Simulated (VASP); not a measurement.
A run of VASP 6.6.1 is set up as follows.

Contents of INCAR:

```
  PREC = Accurate
  ENCUT = 500
  EDIFF = 1E-7
  ISMEAR = -1
  SIGMA = 0.08
  LREAL = F
  LASPH = T
  NELM = 120
  ALGO = Normal
  ISIF = 3
  LWAVE = F
  LCHARG = F
  GGA = PS
  IBRION = 2
  NSW = 60
  EDIFFG = -0.005
  PSTRESS = 1400.0
  GGA_COMPAT = F
  NELMIN = 4
```

File KPOINTS:

```
Automatic mesh
0
Gamma
  18 18 18
```

POSCAR

```
Br
1.0
   -1.4468569285      1.4468569285      1.4468569285
    1.4468569285     -1.4468569285      1.4468569285
    1.4468569285      1.4468569285     -1.4468569285
Br
1
Direct
    0.0000000000      0.0000000000      0.0000000000
```

Potentials or basis: VASP PAW PBE potentials, release 64 (Br).

Launch:

```console
$ cat potpaw_PBE.64/Br/POTCAR > POTCAR
$ mpirun -np 1 vasp_std > vasp.out
```

Problem. What does it give for the band gap on the k mesh?

Solution. Zero (an odd number of electrons rules out a gap without spin polarisation).

Problem. What does it give for the space group after relaxing (to 0.1 Å)?

Solution. Im-3m (No. 229).

Problem. Predict the relaxed volume.

Solution. 12.36 Å³/atom.

Final structure:
```yaml
crystal:
  lattice:
    - [-1.45652, 1.45652, 1.45652]
    - [1.45652, -1.45652, 1.45652]
    - [1.45652, 1.45652, -1.45652]
  atoms:
    - { symbol: Br, position: [0.00000, 0.00000, 0.00000] }
```

Caveat: the cell is relaxed towards a set pressure, so the run minimises the enthalpy, not the energy; the PAW data sets were made with another functional, which shifts forces and pressure a little; an odd number of electrons without spin polarisation forces a metal; a magnetic or distorted state may lie lower.

The PBEsol cell relaxation behind this took 34 s (wall time) on one MPI rank of Intel Xeon 8481C. The host was shared with other jobs, which can slow a run.
